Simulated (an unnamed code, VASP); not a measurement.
**Two plane-wave programs on In4Bi3P**

```
CELL_PARAMETERS angstrom
-3.20315 3.20315 6.38619
3.20315 -3.20315 6.38619
3.20315 3.20315 -6.38619
ATOMIC_POSITIONS crystal
P 0.00000 0.00000 0.00000
In 0.65548 0.65548 0.54476
In 0.88928 0.34452 0.00000
In 0.11072 0.11072 0.45524
In 0.34452 0.88928 0.00000
Bi 0.25000 0.75000 0.50000
Bi 0.50000 0.50000 0.00000
Bi 0.75000 0.25000 0.50000
```

Alike in both runs: task single point; functional r2SCAN; k mesh 4 × 4 × 4; occupations fermi-dirac, width 0.02 eV; no spin polarisation.

|  | VASP | unnamed code |
| --- | --- | --- |
| version | VASP 6.6.1 | unnamed code |
| potentials or method | VASP PAW PBE potentials, release 64 (P, In_d, Bi_d) | plane waves, PAW |
| plane-wave cutoff (eV) | 550 | 500 |
| valence electrons in the cell | 102 | 102 |

The unnamed code gave:

| Quantity | Value |
| --- | --- |
| pressure (GPa) | 3.0 |
| rms of the force components (eV/Å) | 0.006 |

**Question.** Estimate VASP's values.

**Answer.** Pressure (GPa): 3.0; rms of the force components (eV/Å): 0.007.

VASP's potentials were made for PBE, not for r2SCAN.

Spin-orbit coupling is off throughout.

How long it took:

|  | VASP | unnamed code |
| --- | --- | --- |
| wall time | not given | 22 s |
| run on | 1 core | 2 threads |
| processor | AMD EPYC 9R45 (Zen 5) | Arm Neoverse V1 |
| launch command | `mpirun -np 1 vasp_std > vasp.out` | `dft run input.yaml --threads 2 --pin off --max-ram 3686MiB --backend cpu --events-out ev --progress --plain --runs-dir out` |

Each run was timed once on a host shared with other jobs, which can slow it. A run may also have computed things that aren't shown. The unnamed code was a development build. These times show the scale of the cost.
